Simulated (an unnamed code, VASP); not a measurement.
V in VASP and in the unnamed code

INCAR

```
  PREC = Accurate
  ENCUT = 520
  EDIFF = 1E-8
  ISMEAR = -1
  SIGMA = 0.03
  LREAL = False
  LASPH = True
  NELM = 150
  ALGO = Normal
  ISIF = 2
  LWAVE = False
  LCHARG = False
  ISPIN = 2
  MAGMOM = 1.5
  LORBIT = 11
  LMAXMIX = 4
  GGA = PE
  LEFG = True
  NBANDS = 16
```

File KPOINTS:

```
Automatic mesh
0
Gamma
  19 19 19
```

File POSCAR:

```
V
1.0
   -1.4978700000      1.4978700000      1.5130000000
    1.4978700000     -1.4978700000      1.5130000000
    1.4978700000      1.4978700000     -1.5130000000
V
1
Direct
    0.0000000000      0.0000000000      0.0000000000
```

Input for the unnamed code:

```yaml
crystal:
  lattice:
    - [-1.49787, 1.49787, 1.513]
    - [1.49787, -1.49787, 1.513]
    - [1.49787, 1.49787, -1.513]
  atoms:
    - { symbol: V, position: [0.0, 0.0, 0.0], spin: 1.5 }
magnetization:
  spin_polarized: true
kpoints:
  mp_grid: { grid: [19, 19, 19] }
scf:
  occupations: { method: fermi_dirac, width: 0.03 }
hamiltonian:
  xc: pbe
  pseudopotentials: { kind: all_electron, datasets: crystal }
output:
  forces: true
  stress: true
  eigenvalues: true
  efg: { contact_densities: true }
```

Change from the starting cell: equal xx and yy strain of -1 %, crystal datasets.

Alike in both runs: task electric field gradients; functional PBE; k mesh 19 × 19 × 19; occupations fermi-dirac, width 0.03 eV; collinear spin.

```csv
,VASP,unnamed code
version,VASP 6.6.1,unnamed code
potentials or method,"VASP PAW PBE potentials, release 64 (V_sv), cutoff 520 eV","all-electron PAW with datasets made for the crystal, scalar-relativistic"
```

|  | VASP | unnamed code | unnamed code less VASP |
| --- | --- | --- | --- |
| pressure (GPa) | -1.5 | -1.8 | -0.27 |
| traceless stress, the component that is largest in VASP (GPa) | -0.82 | -0.82 | -0.002 |
| net moment per atom (μB) | 0.00 | 0.00 | 0.000 |
| size of Vzz on the site where it differs most (V/Å²) | 0.8 | 0.8 | -0.02 |

The unnamed code ran all-electron here, and VASP with PAW potentials. The unnamed code's warnings: seeded moment not kept.

Time and hardware:

|  | VASP | unnamed code |
| --- | --- | --- |
| wall time | not given | 40 s |
| run on | 1 core | 1 thread |
| processor | Intel Xeon Platinum 8259CL (Skylake/Cascade Lake) | Intel Xeon Platinum 8488C (Sapphire Rapids) |
| launch command | `mpirun -np 1 vasp_std > vasp.out` | `dft run input.yaml --threads 1 --pin off --max-ram 3072MiB --backend cpu --events-out ev --progress --plain --runs-dir out` |

Each time is that of a single run on a shared host, so it is rough. A run may also have computed things that aren't shown. The unnamed code was a development build. These times show the scale of the cost.
